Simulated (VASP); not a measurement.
# DyAgH2 (P-6m2) in VASP: single point with PBE

Aim: the single point of DyAgH2 with PBE.

Program: VASP 6.6.1. These are calculated values, not measurements. Logs are shortened: lines on timing, memory, paths and dates and some standing lists are left out, and cuts for length are marked.

## Step 1: The cell of the first run

The structure is hexagonal, space group P-6m2 (No. 187). The conventional cell has a = 3.698 Å, b = 3.698 Å, c = 4.716 Å, α = 90.00°, β = 90.00°, γ = 120.00°. Dy (site symmetry -6m2) has 3 H at 2.14 Å within 2.8 Å. Within 2.8 Å of Ag (site symmetry -6m2) lie 3 H at 2.14 Å. Within 2.8 Å of H (site symmetry -6m2) lie 3 Dy at 2.14 Å and 2 H at 2.36 Å. Within 2.8 Å of H (site symmetry -6m2) lie 3 Ag at 2.14 Å and 2 H at 2.36 Å.

The cell was generated, and may not be a known phase.

## Step 2: Single point, PBE

File INCAR:

```
  ALGO = Normal
  EDIFF = 1E-6
  ENCUT = 500
  GGA = PE
  GGA_COMPAT = F
  ISIF = 2
  ISMEAR = 0
  LASPH = T
  LCHARG = T
  LELF = T
  LMAXMIX = 6
  LREAL = F
  LVHAR = T
  LWAVE = F
  NBANDS = 19
  NELM = 200
  PREC = Accurate
  SIGMA = 0.2
```

File KPOINTS:

```
k-points
0
Gamma
  5 5 5
```

File POSCAR:

```
DyAgH2
1.0
    3.6980105934      0.0000000000      0.0000000000
   -1.8490052967      3.2025711173      0.0000000000
    0.0000000000      0.0000000000      4.7159843199
Dy Ag H
1 1 2
Direct
    0.0000000000      0.0000000000      0.0000000000
    0.3333333333      0.6666666667      0.5000000000
    0.6666666667      0.3333333333      0.0000000000
    0.6666666667      0.3333333333      0.5000000000
```

Potentials or basis: VASP PAW PBE potentials, release 64 (Dy_3, Ag, H), 4f in core.

The run is started by

```sh
$ cat potpaw_PBE.64/Dy_3/POTCAR potpaw_PBE.64/Ag/POTCAR potpaw_PBE.64/H/POTCAR > POTCAR
$ mpirun -np 1 vasp_std > vasp.out
```

OUTCAR:

```text
EDIFF = 1E-6
   ENCUT = 500
   GGA = PE
   ISIF = 2
   ISMEAR = 0
   LASPH = T
   LREAL = F
   NELM = 200
   PREC = Accurate

 ion  position               nearest neighbor table
   1  0.000  0.000  0.000-   3 2.14   3 2.14   3 2.14   2 3.18   2 3.18   2 3.18   2 3.18   2 3.18
                             2 3.18
   2  0.333  0.667  0.500-   4 2.14   4 2.14   4 2.14   1 3.18   1 3.18   1 3.18   1 3.18   1 3.18
                             1 3.18
   3  0.667  0.333  0.000-   1 2.14   1 2.14   1 2.14
   4  0.667  0.333  0.500-   2 2.14   2 2.14   2 2.14

  LATTYP: Found a hexagonal cell.
 ALAT       =     3.6980105934
 C/A-ratio  =     1.2752760439

  Lattice vectors:

 A1 = (   3.6980105934,   0.0000000000,   0.0000000000)
 A2 = (  -1.8490052967,   3.2025711173,   0.0000000000)
 A3 = (   0.0000000000,   0.0000000000,   4.7159843199)

Analysis of symmetry for initial positions (statically):
=====================================================================
 Subroutine PRICEL returns:
 Original cell was already a primitive cell.

 Routine SETGRP: Setting up the symmetry group for a
 hexagonal supercell.

 Subroutine GETGRP returns: Found 12 space group operations
 (whereof 12 operations were pure point group operations)
 out of a pool of 24 trial point group operations.

The static configuration has the point symmetry D_3h.

Analysis of symmetry for dynamics (positions and initial velocities):
=====================================================================
 Subroutine PRICEL returns:
 Original cell was already a primitive cell.

 Routine SETGRP: Setting up the symmetry group for a
 hexagonal supercell.

 Subroutine GETGRP returns: Found 12 space group operations
 (whereof 12 operations were pure point group operations)
 out of a pool of 24 trial point group operations.

The dynamic configuration has the point symmetry D_3h.

 Subroutine INISYM returns: Found 12 space group operations
 (whereof 12 operations are pure point group operations),
 and found     1 'primitive' translations

----------------------------------------------------------------------------------------

                                     Primitive cell

  volume of cell :      55.8521

  direct lattice vectors                    reciprocal lattice vectors
     3.698010593  0.000000000  0.000000000     0.270415667  0.156124558  0.000000000
    -1.849005297  3.202571117  0.000000000     0.000000000  0.312249116  0.000000000
     0.000000000  0.000000000  4.715984320     0.000000000  0.000000000  0.212044810

  length of vectors
     3.698010593  3.698010593  4.715984320     0.312249116  0.312249116  0.212044810

  position of ions in fractional coordinates (direct lattice)
     0.000000000  0.000000000  0.000000000
     0.333333333  0.666666667  0.500000000
     0.666666667  0.333333333  0.000000000
     0.666666667  0.333333333  0.500000000

  ion indices of the primitive-cell ions
   primitive index   ion index
                 1           1
                 2           2
                 3           3
                 4           4

----------------------------------------------------------------------------------------

 KPOINTS: k-points

Automatic generation of k-mesh.
 Grid dimensions read from file:
 generate k-points for:    5    5    5

 Generating k-lattice:

  Cartesian coordinates                     Fractional coordinates (reciprocal lattice)
     0.054083133  0.031224912  0.000000000     0.200000000  0.000000000  0.000000000
     0.000000000  0.062449823  0.000000000     0.000000000  0.200000000  0.000000000
     0.000000000  0.000000000  0.042408962     0.000000000  0.000000000  0.200000000

  Length of vectors
     0.062449823  0.062449823  0.042408962

  Shift w.r.t. Gamma in fractional coordinates (k-lattice)
     0.000000000  0.000000000  0.000000000

 Subroutine IBZKPT returns following result:
 ===========================================

 Found     15 irreducible k-points:

 Following reciprocal coordinates:
            Coordinates               Weight
  0.000000  0.000000  0.000000      1.000000
  0.200000  0.000000  0.000000      6.000000
  0.400000  0.000000  0.000000      6.000000
  0.200000  0.200000  0.000000      6.000000
  0.400000  0.200000  0.000000      6.000000
  0.000000  0.000000  0.200000      2.000000
  0.200000  0.000000  0.200000     12.000000
  0.400000  0.000000  0.200000     12.000000
  0.200000  0.200000  0.200000     12.000000
  0.400000  0.200000  0.200000     12.000000
  0.000000  0.000000  0.400000      2.000000
  0.200000  0.000000  0.400000     12.000000
  0.400000  0.000000  0.400000     12.000000
  0.200000  0.200000  0.400000     12.000000
  0.400000  0.200000  0.400000     12.000000
   k-points           NKPTS =     15   k-points in BZ     NKDIM =     15   number of bands    NBANDS=     19
   number of dos      NEDOS =    301   number of ions     NIONS =      4
   total plane-waves  NPLWV =  28224
   dimension x,y,z NGX =    28 NGY =   28 NGZ =   36
   dimension x,y,z NGXF=    56 NGYF=   56 NGZF=   72
   ions per type =               1   1   2
   NGX,Y,Z   is equivalent  to a cutoff of  12.59, 12.59, 12.69 a.u.
   NGXF,Y,Z  is equivalent  to a cutoff of  25.18, 25.18, 25.38 a.u.
 SYSTEM =  unknown system
   PREC   = accura    normal or accurate (medium, high low for compatibility)
   ISTART =      0    job   : 0-new  1-cont  2-samecut
   ICHARG =      2    charge: 1-file 2-atom 10-const
   ISPIN  =      1    spin polarized calculation?
   LNONCOLLINEAR =      F non collinear calculations
   LSORBIT =      F    spin-orbit coupling
   LASPH  =      T    aspherical Exc in radial PAW
   ENCUT  =  500.0 eV  36.75 Ry    6.06 a.u.   6.74  6.74  8.60*2*pi/ulx,y,z
   NELM   =    200;   NELMIN=  2; NELMDL= -5     # of ELM steps
   EDIFF  = 0.1E-05   stopping-criterion for ELM
   LREAL  =      F    real-space projection
   EDIFFG = 0.1E-04   stopping-criterion for IOM
   NSW    =      0    number of steps for IOM
   IBRION =     -1    ionic relax: 0-MD 1-quasi-New 2-CG
   NFREE  =      0    steps in history (QN), initial steepest desc. (CG)
   ISIF   =      2    stress and relaxation
   ISYM   =      2    0-nonsym 1-usesym 2-fastsym
   POTIM  = 0.5000    time-step for ionic-motion
   TEBEG  =    0.0;   TEEND  =   0.0 temperature during run
   PSTRESS=    0.0 pullay stress
   NELECT =      22.0000    total number of electrons
   NUPDOWN=      -1.0000    fix difference up-down
   EMIN   =  10.00;   EMAX   =-10.00  energy-range for DOS
   EFERMI =   0.00;   METHOD = LEGACY
   ISMEAR =     0;   SIGMA  =   0.20  broadening in eV -4-tet -1-fermi 0-gaus
   EFERMI_NEDOS =   21; number of points for ismear=-14 and -15
   IALGO  =     38    algorithm
   IMIX   =      4    mixing-type and parameters
     AMIX     =   0.40;   BMIX     =  1.00
     AMIX_MAG =   1.60;   BMIX_MAG =  1.00
  volume/ion in A,a.u.               =      13.96        94.23
  Fermi-wavevector in a.u.,A,eV,Ry     =   1.200059  2.267783 19.594319  1.440142
  Thomas-Fermi vector in A             =   2.335905
   LORBIT       =      0    0 simple, 1 ext, 2 COOP (PROOUT), +10 PAW based schemes
   GGA     = PE    functional components
   LHFCALC =     F    Hartree Fock is set to
   AEXX    =    0.0000 exact exchange contribution
   IVDW    =     0    specifies the selected vdW correction
   LEPSILON=     F    determine dielectric tensor
   LRPA    =     F    only Hartree local field effects (RPA)
 non-spin polarized calculation
 Gauss-broadening in eV      SIGMA  =   0.20
  energy-cutoff  :      500.00
  volume of cell :       55.85
 maximum number of plane-waves:      1433
 NGX is ok and might be reduce to    28

 number of electron      22.0000004 magnetization

 Free energy of the ion-electron system (eV)
  ---------------------------------------------------
  ext. energy  EPLUGINS =         0.00000000
  ---------------------------------------------------
  free energy    TOTEN  =       -14.11355588 eV

  energy without entropy =      -14.06575430  energy(sigma->0) =      -14.08965509

 E-fermi :   4.6523     XC(G=0): -10.5473

 val. band max:        4.5814157759   @ k =   0.4000   0.2000   0.4000
 cond. band min:       4.6827249515   @ k =   0.2000   0.0000   0.2000
 fundamental gap:      0.1013091755
 Fermi energy:         4.6522539942

 k-point     1 :       0.0000    0.0000    0.0000
  band No.  band energies     occupation
      1     -19.0555      2.00000
      2     -18.5660      2.00000
      3     -18.5660      2.00000
      4      -3.5265      2.00000
      5      -1.4052      2.00000
      6      -0.4311      2.00000
[... 11 lines left out ...]
     18      15.0160      0.00000
     19      15.0160      0.00000

 k-point     2 :       0.2000    0.0000    0.0000
  band No.  band energies     occupation
      1     -19.0396      2.00000
      2     -18.7134      2.00000
      3     -18.5962      2.00000
      4      -2.9186      2.00000
      5      -1.0348      2.00000
      6      -0.5477      2.00000
[... 11 lines left out ...]
     18      12.3772      0.00000
     19      12.7640      0.00000

 k-point     3 :       0.4000    0.0000    0.0000
  band No.  band energies     occupation
      1     -19.0137      2.00000
      2     -18.9409      2.00000
      3     -18.6447      2.00000
      4      -2.0543      2.00000
      5      -0.5239      2.00000
      6      -0.4786      2.00000
[... 11 lines left out ...]
     18      11.2042      0.00000
     19      12.1734      0.00000

 k-point     4 :       0.2000    0.2000    0.0000
  band No.  band energies     occupation
      1     -19.0187      2.00000
      2     -18.8613      2.00000
      3     -18.6746      2.00000
      4      -2.1508      2.00000
      5      -0.5912      2.00000
      6      -0.5562      2.00000
[... 11 lines left out ...]
     18      11.9202      0.00000
     19      14.1553      0.00000

 k-point     5 :       0.4000    0.2000    0.0000
  band No.  band energies     occupation
      1     -19.0057      2.00000
      2     -18.9301      2.00000
      3     -18.7432      2.00000
      4      -1.8653      2.00000
      5      -0.6390      2.00000
      6      -0.3947      2.00000
[... 11 lines left out ...]
     18      13.1424      0.00000
     19      14.0147      0.00000

 k-point     6 :       0.0000    0.0000    0.2000
  band No.  band energies     occupation
      1     -19.0659      2.00000
      2     -18.5658      2.00000
      3     -18.5658      2.00000
      4      -3.2502      2.00000
      5      -1.4018      2.00000
      6      -0.4554      2.00000
[... 11 lines left out ...]
     18      14.6762      0.00000
     19      14.6762      0.00000

 k-point     7 :       0.2000    0.0000    0.2000
  band No.  band energies     occupation
      1     -19.0483      2.00000
      2     -18.7124      2.00000
      3     -18.5962      2.00000
      4      -2.7057      2.00000
      5      -1.0275      2.00000
      6      -0.5360      2.00000
[... 11 lines left out ...]
     18      12.6154      0.00000
     19      13.2904      0.00000

 k-point     8 :       0.4000    0.0000    0.2000
  band No.  band energies     occupation
      1     -19.0197      2.00000
      2     -18.9389      2.00000
      3     -18.6449      2.00000
      4      -1.9865      2.00000
      5      -0.7925      2.00000
      6      -0.3583      2.00000
[... 58 lines left out ...]
 k-point    11 :       0.0000    0.0000    0.4000
  band No.  band energies     occupation
      1     -19.0826      2.00000
      2     -18.5655      2.00000
      3     -18.5655      2.00000
      4      -2.6034      2.00000
      5      -1.5068      2.00000
      6      -0.4818      2.00000
[... 11 lines left out ...]
     18      14.0291      0.00000
     19      14.0291      0.00000

 k-point    12 :       0.2000    0.0000    0.4000
  band No.  band energies     occupation
      1     -19.0623      2.00000
      2     -18.7109      2.00000
      3     -18.5962      2.00000
      4      -2.2329      2.00000
      5      -1.1526      2.00000
      6      -0.5246      2.00000
[... 11 lines left out ...]
     18      13.0837      0.00000
     19      14.1743      0.00000

 k-point    13 :       0.4000    0.0000    0.4000
  band No.  band energies     occupation
      1     -19.0293      2.00000
      2     -18.9358      2.00000
      3     -18.6453      2.00000
      4      -1.8482      2.00000
      5      -1.0062      2.00000
      6      -0.2899      2.00000
[... 11 lines left out ...]
     18      12.4674      0.00000
     19      13.6048      0.00000

 k-point    14 :       0.2000    0.2000    0.4000
  band No.  band energies     occupation
      1     -19.0357      2.00000
      2     -18.8576      2.00000
      3     -18.6741      2.00000
      4      -1.8345      2.00000
      5      -0.9248      2.00000
      6      -0.4651      2.00000
[... 11 lines left out ...]
     18      12.8306      0.00000
     19      13.9287      0.00000

 k-point    15 :       0.4000    0.2000    0.4000
  band No.  band energies     occupation
      1     -19.0192      2.00000
      2     -18.9265      2.00000
      3     -18.7416      2.00000
      4      -1.6775      2.00000
      5      -0.8221      2.00000
      6      -0.4028      2.00000
[... 11 lines left out ...]
     18      11.6459      0.00000
     19      13.1902      0.00000

------------------------ aborting loop because EDIFF is reached ----------------------------------------

  FORCE on cell =-STRESS in cart. coord.  units (eV):
  Direction    XX          YY          ZZ          XY          YZ          ZX
  --------------------------------------------------------------------------------------
  -------------------------------------------------------------------------------------
  Total        0.0822241      0.0822241      0.0792888      0.0000000     -0.0000000      0.0000000
  in kB        2.3586866      2.3586866      2.2744861      0.0000000     -0.0000000      0.0000000
  external PRESSURE =       2.3306198 kB  Pullay stress =       0.0000000 kB

 VOLUME and BASIS-vectors are now :
 -----------------------------------------------------------------------------
  energy-cutoff  :      500.00
  volume of cell :       55.85
      direct lattice vectors                 reciprocal lattice vectors
     3.698010593  0.000000000  0.000000000     0.270415667  0.156124558  0.000000000
    -1.849005297  3.202571117  0.000000000     0.000000000  0.312249116  0.000000000
     0.000000000  0.000000000  4.715984320     0.000000000  0.000000000  0.212044810

 POSITION                                       TOTAL-FORCE (eV/Angst)
 -----------------------------------------------------------------------------------
      0.00000      0.00000      0.00000        -0.000000     -0.000000      0.000000
     -0.00000      2.13505      2.35799         0.000000      0.000000      0.000000
      1.84901      1.06752      0.00000        -0.000000     -0.000000      0.000000
      1.84901      1.06752      2.35799        -0.000000     -0.000000      0.000000
 -----------------------------------------------------------------------------------
    total drift:                                0.000000     -0.000000     -0.000000

  FREE ENERGIE OF THE ION-ELECTRON SYSTEM (eV)
  ---------------------------------------------------
  free  energy   TOTEN  =       -14.1135558836 eV

  energy  without entropy=      -14.0657543010  energy(sigma->0) =      -14.08965509
```

Wall time 32 s (1 thread of Intel Xeon 8259CL, shared host); peak memory 0.18 GiB.

Results:

| Item | Value |
| --- | --- |
| Free energy | -14.1136 eV |
| Pressure | 0.2 GPa |
| Band gap on the k mesh | zero (bands 11 and 12 overlap by 1.63 eV) |

Levels at points of the mesh, in eV from the Fermi level:
| k point | band 9 | band 10 | band 11 | band 12 | band 13 | band 14 |
| --- | --- | --- | --- | --- | --- | --- |
| (0.00, 0.00, 0.00) | -4.88 | -2.98 | 1.43 | 1.52 | 1.52 | 2.67 |

Caveat: the k points lie up to 0.39 Å⁻¹ apart, too coarse for converged energies and pressures of a metal; spin-orbit coupling is left out, which moves the levels of the heavy elements; the 4f electrons are frozen in the core, so they carry no moment and show no levels.

The gap in the log of VASP goes by the Fermi energy; the results here count the filled bands.